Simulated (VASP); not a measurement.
The system is TaN.

```
Ta N
1.0
     0.00000    2.17900    2.17900
     2.17900    0.00000    2.17900
     2.17900    2.17900    0.00000
Ta N
1 1
Direct
  0.50000 0.50000 0.50000
  0.00000 0.00000 0.00000
```

Base run:

* Program: VASP 6.6.1
* Functional: r2SCAN
* Potentials or basis: VASP PAW PBE potentials, release 64 (Ta_pv, N)
* Cutoff: 660 eV
* k mesh: 7 × 7 × 7
* Occupations: gaussian, width 0.05 eV
* Spin: collinear spin, ferromagnetic start
* Starting moments: [0.87, 0.16] μB
* Fixed moment: 1.8 μB
* Hubbard terms: Ta d U = 4.0 eV

Its results: pressure 49.5 GPa; site moments Ta +1.23; N +0.15 μB.

Task: The run is repeated on the same cell with these changes: fixed moment from 1.8 μB to 2.2 μB; moments at the start from [0.87, 0.16] to [1.02, 0.29]. What comes out?

Result: Pressure 60.9 GPa; site moments Ta +1.45; N +0.25 μB.

Caveats: the cell stands under pressure; the PAW data sets were made with another functional, which shifts forces and pressure a little; the total moment is fixed, so each spin has its own Fermi level and the state may be an excited one.

Of two timed runs behind this (r2SCAN+U single point; inputs of 2 atoms), the shorter needed 1.7 min of wall time and the longer 2.8 min, on one MPI rank of Intel Xeon (Emerald Rapids) or Intel Xeon 8481C. Launch command: `mpirun -np 1 vasp_std > vasp.out`. The hosts were shared with other jobs.
